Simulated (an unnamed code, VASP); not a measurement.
## BaF2: VASP beside the unnamed code

File INCAR:

```
ALGO = Normal
EDIFF = 1E-6
ENCUT = 600
GGA = PE
GGA_COMPAT = False
ISIF = 2
ISMEAR = -1
LASPH = True
LCHARG = False
LREAL = False
LWAVE = False
NBANDS = 19
NELM = 120
PREC = Accurate
SIGMA = 0.02
```

File KPOINTS:

```
k-points
0
Gamma
  8 8 8
```

The input POSCAR:

```
BaF2
1.0
    0.0000000000      3.0042488586      3.0042488586
    3.0042488586      0.0000000000      3.0042488586
    3.0042488586      3.0042488586      0.0000000000
Ba F
1 2
Direct
    0.0000000000      0.0000000000      0.0000000000
    0.2500000000      0.2500000000      0.2500000000
    0.7500000000      0.7500000000      0.7500000000
```

Input for the unnamed code:

```yaml
crystal:
  lattice:
    - [0.0, 3.0042488586, 3.0042488586]
    - [3.0042488586, 0.0, 3.0042488586]
    - [3.0042488586, 3.0042488586, 0.0]
  atoms:
    - { symbol: Ba, position: [0.0, 0.0, 0.0] }
    - { symbol: F, position: [0.25, 0.25, 0.25] }
    - { symbol: F, position: [0.75, 0.75, 0.75] }
kpoints:
  mp_grid: { grid: [8, 8, 8] }
  band_path:
    path:
      - [0.0, 0.0, 0.0]
      - [0.5, 0.0, 0.5]
      - [0.625, 0.25, 0.625]
      - [0.375, 0.375, 0.75]
      - [0.5, 0.5, 0.5]
      - [0.5, 0.25, 0.75]
      - [0.0, 0.239583, -0.239583]
    npoints: 1
hamiltonian:
  xc: pbe
scf:
  occupations: { method: fermi_dirac, width: 0.02 }
  n_extra_bands: 4
output:
  forces: true
  stress: true
  eigenvalues: true
```

Change from the starting cell: hydrostatic strain -3.0%.

Alike in both runs: task single point; functional PBE; k mesh 8 × 8 × 8; occupations fermi-dirac, width 0.02 eV; no spin polarisation.

|  | VASP | unnamed code |
| --- | --- | --- |
| version | VASP 6.6.1 | unnamed code |
| potentials or method | VASP PAW PBE potentials, release 64 (Ba_sv, F) | plane waves, PAW |
| plane-wave cutoff (eV) | 600 | 420 |
| valence electrons in the cell | 24 | 24 |

```tsv
	VASP	unnamed code	unnamed code less VASP
gap on the k mesh at the Fermi level (eV)	7.16	7.24	+0.079
pressure (GPa)	9.9	8.3	-1.60
```

Spin-orbit coupling is off throughout.

How long it took:

|  | VASP | unnamed code |
| --- | --- | --- |
| wall time | not given | 0.85 s |
| run on | 1 core | 2 threads |
| processor | Intel Xeon 6975P-C (Granite Rapids) | AMD EPYC 7R13 (Zen 3) |
| launch command | `mpirun -np 1 vasp_std > vasp.out` | `dft run input.yaml --threads 2 --pin off --max-ram 20275MiB --backend cpu --events-out ev --progress --plain --runs-dir out` |

Each run was timed once on a host shared with other jobs, which can slow it. A run may also have computed things that aren't shown. The unnamed code was a development build.
